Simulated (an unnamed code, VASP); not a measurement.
**One calculation of Ga23AuN24, two programs**

```xyz
48
Lattice="6.3600 0.0000 0.0000 -4.7700 8.2619 0.0000 0.0000 0.0000 10.3320" Properties=species:S:1:pos:R:3 pbc="T T T"
Au    0.0073    2.0595    0.1626
Ga   -0.0006    1.8044    5.1403
Ga   -1.5955    4.6038   -0.0317
Ga   -1.6046    4.5812    5.1329
Ga   -3.1758    7.3691    0.0047
Ga   -3.1746    7.3174    5.1756
Ga    3.1813    1.8832    0.0261
Ga    3.1795    1.8357    5.1785
Ga    1.5990    4.6275   -0.0324
Ga    1.6047    4.5896    5.1317
Ga   -0.0053    7.3564   -0.0030
Ga   -0.0057    7.3149    5.1758
Ga    1.6331    0.8433    2.6414
Ga    1.5927    0.9384    7.7304
Ga    0.0038    3.6315    2.5924
Ga    0.0006    3.7100    7.6179
Ga   -1.5872    6.3760    2.5663
Ga   -1.5919    6.4340    7.7474
Ga    4.7242    0.8450    2.6388
Ga    4.7667    0.9350    7.7334
Ga    3.1762    3.6432    2.5609
Ga    3.1799    3.6874    7.7288
Ga    1.5863    6.4038    2.5688
Ga    1.5924    6.4375    7.7432
N    -0.0009    1.7011    2.2088
N    -0.0011    1.8433    7.0946
N    -1.5804    4.5417    1.9224
N    -1.6143    4.6146    7.0631
N    -3.1714    7.3015    1.9441
N    -3.1788    7.3532    7.1146
N     3.1772    1.8020    1.9624
N     3.1806    1.8619    7.1053
N     1.5806    4.5616    1.9229
N     1.6151    4.6175    7.0633
N    -0.0097    7.3050    1.9391
N    -0.0005    7.3457    7.1156
N     1.6128    0.8878    4.5750
N     1.7021    0.9010    9.6590
N     0.0020    3.6597    4.5371
N     0.0067    3.8875    9.4970
N    -1.5905    6.4095    4.5095
N    -1.5987    6.4372    9.6931
N     4.7459    0.8866    4.5743
N     4.6534    0.8916    9.6590
N     3.1780    3.6554    4.4969
N     3.1766    3.6966    9.6787
N     1.5901    6.4232    4.5119
N     1.5989    6.4722    9.6917
```

Alike in both runs: functional PBE; k mesh 4 × 3 × 2; occupations fermi-dirac, width 0.01 eV; no spin polarisation.

The unnamed code relaxed the structure, and its values are those at the end. VASP's run is a single point on that final structure, the one shown.

|  | VASP | unnamed code |
| --- | --- | --- |
| version | VASP 6.6.1 | unnamed code |
| potentials or method | VASP PAW PBE potentials, release 64 (Au, Ga_d, N) | plane-wave PAW, scalar-relativistic |
| plane-wave cutoff (eV) | 520 | 420 |
| valence electrons in the cell | 430 | 438 |

```csv
,VASP,unnamed code,unnamed code less VASP
pressure (GPa),10.4,9.8,-0.52
rms of the force components (eV/Å),0.005,0.003,-0.0017
```

VASP's potentials hold 430 valence electrons a cell and the unnamed code's 438, so a difference there can come from the potentials and not from the codes. The unnamed code's warnings: stress scf threshold loose.

Spin-orbit coupling is off throughout.

Time and hardware:

- unnamed code: 17 min of wall time on 4 threads of an Arm Neoverse V1, started by `dft run input.yaml --threads 4 --pin off --max-ram 8192MiB --backend cpu --events-out ev --progress --plain --runs-dir out`.

Each time is that of a single run on a shared host, so it is rough. The unnamed code's time covers its whole relaxation, of 9 steps. The unnamed code was a development build. These times show the scale of the cost.
